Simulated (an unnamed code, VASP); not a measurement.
**One calculation of HfN, two programs**

The input INCAR:

```
ALGO = All ; EDIFF = 1E-7
EDIFFG = -0.04 ; ENCUT = 800
GGA = PE ; GGA_COMPAT = F
IBRION = 2 ; ISEARCH = 1
ISIF = 3 ; ISMEAR = 0
KPAR = 4 ; LASPH = T
LCHARG = F ; LREAL = F
LWAVE = F ; NELM = 300
NELMIN = 4 ; NSW = 90
PREC = Accurate ; SIGMA = 0.1
```

Contents of KPOINTS:

```
k-points
0
Gamma
  6 6 6
```

The input POSCAR:

```
HfN
1.0
    0.0000000000      2.7439062123      3.4129540546
    2.6913174185      0.0000000000      3.4129540546
    2.6913174185      2.7439062123      0.0000000000
Hf N
2 2
Direct
    0.6639998606      0.6639998606      0.3360001394
    0.3360001394      0.3360001394      0.6639998606
    0.0000000000      0.5000000000      0.0000000000
    0.5000000000      0.0000000000      0.5000000000
```

Input for the unnamed code:

```yaml
crystal:
  lattice:
    - [0.0, 2.7439062123, 3.4129540546]
    - [2.6913174185, 0.0, 3.4129540546]
    - [2.6913174185, 2.7439062123, 0.0]
  atoms:
    - { symbol: Hf, position: [0.6639998606, 0.6639998606, 0.3360001394] }
    - { symbol: Hf, position: [0.3360001394, 0.3360001394, 0.6639998606] }
    - { symbol: "N", position: [0.0, 0.5, 0.0] }
    - { symbol: "N", position: [0.5, 0.0, 0.5] }
basis:
  ecutwfc: 420
kpoints:
  mp_grid: { grid: [6, 6, 6] }
hamiltonian:
  xc: pbe
scf:
  occupations: { method: gaussian, width: 0.1 }
  lower_state_search: "off"
output:
  forces: true
  stress: true
  eigenvalues: true
relax:
  adjacent_minimum: "off"
  f_tol: 0.04
  max_steps: 70
  cell: { stress_tol: 0.4 }
```

Alike in both runs: task relaxation of cell and atoms; functional PBE; k mesh 6 × 6 × 6; occupations gaussian, width 0.1 eV; no spin polarisation.

|  | VASP | unnamed code |
| --- | --- | --- |
| version | VASP 6.6.1 | unnamed code |
| potentials or method | VASP PAW PBE potentials, release 64 (Hf_pv, N) | scalar-relativistic, plane waves, PAW |
| plane-wave cutoff (eV) | 800 | 420 |
| valence electrons in the cell | 30 | 62 |

```tsv
	VASP	unnamed code	unnamed code less VASP
gap on the k mesh at the Fermi level, each at its own relaxed structure (eV)	none	none	-
relaxed volume (Å³/atom)	22.81	23.55	+0.741
relaxed length of the cell vector where the two differ most in proportion (Å)	6.184	6.364	+0.1804
```

A gap of «none» marks a metal or a gap that the smearing closes. VASP's potentials hold 30 valence electrons a cell and the unnamed code's 62, so a difference there can come from the potentials and not from the codes.

Spin-orbit coupling is off throughout. Noted on VASP's run: the volume moved by over 15 %.

Run times:

|  | unnamed code | VASP |
| --- | --- | --- |
| wall time | 296 s | not given |
| run on | 1 thread | 4 cores (one MPI rank each) |
| processor | AMD EPYC 7R43 (Zen 3) | Intel Xeon 6975P-C (Granite Rapids) |
| launch command | `dft run input.yaml --threads 1 --pin off --max-ram 2560MiB --backend cpu --events-out ev --progress --plain --runs-dir out` | `mpirun -np 4 vasp_std > vasp.out` |

Each run was timed once on a host shared with other jobs, which can slow it. The unnamed code's time covers its whole relaxation, of 25 steps. The unnamed code was a development build. These times show the scale of the cost.
